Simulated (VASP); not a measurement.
Crystal: SnH.

```
Sn H
1.0
     3.56541    0.00000    0.00000
     0.00000    3.56541    0.00000
     0.00000    0.00000    5.10767
Sn H
2 2
Cartesian
  0.0000 1.7827 1.4259
  1.7827 0.0000 3.6818
  0.0000 0.0000 0.0000
  1.7827 1.7827 0.0000
```

* Program: VASP 6.6.1
* Task: relaxation of cell and atoms
* Functional: PBE
* Potentials or basis: VASP PAW PBE potentials, release 64 (Sn_d, H)
* Cutoff: 600 eV
* k mesh: 14 × 14 × 10
* Occupations: gaussian, width 0.1 eV
* Spin: no spin polarisation

At the start: pressure 0.2 GPa; volume 16.23 Å³/atom.

**Question.** How do energy, volume and symmetry change on relaxing?

**Answer.** Over 13 steps the energy falls by 2.7 meV/atom and the volume is 16.25 Å³/atom (+0.1 %); space group P4/nmm (No. 129, to 0.1 Å) before and after.

The path:
```
step  energy change (eV)  largest force (eV/Å)  pressure (GPa)  volume (Å³)
   1              0.0000                0.1658            0.19        64.93
   2             -0.0032                0.0960           -0.05        65.11
   3             -0.0049                0.0209           -0.29        65.30
   4             -0.0051                0.0134           -0.40        65.39
   5             -0.0064                0.0309           -0.10        64.97
   6             -0.0068                0.0451            0.14        64.66
   7             -0.0075                0.0390            0.07        64.68
   8             -0.0094                0.0313            0.07        64.75
   9             -0.0100                0.0365            0.02        64.83
  10             -0.0105                0.0319            0.09        64.80
  11             -0.0105                0.0307            0.07        64.81
  12             -0.0107                0.0023           -0.09        65.05
  13             -0.0107                0.0081           -0.03        64.99
```

Final structure:
```
Sn H
1.0
     3.49337    0.00000    0.00000
     0.00000    3.49337    0.00000
     0.00000    0.00000    5.32524
Sn H
2 2
Direct
  0.00000 0.50000 0.28040
  0.50000 0.00000 0.71960
  0.00000 0.00000 0.00000
  0.50000 0.50000 0.00000
```

Timing: the PBE cell relaxation behind this (4 atoms in its input) took 14 min on one MPI rank of AMD EPYC 9R45 (Zen 5). The command was `mpirun -np 1 vasp_std > vasp.out`. The host was shared with other jobs.
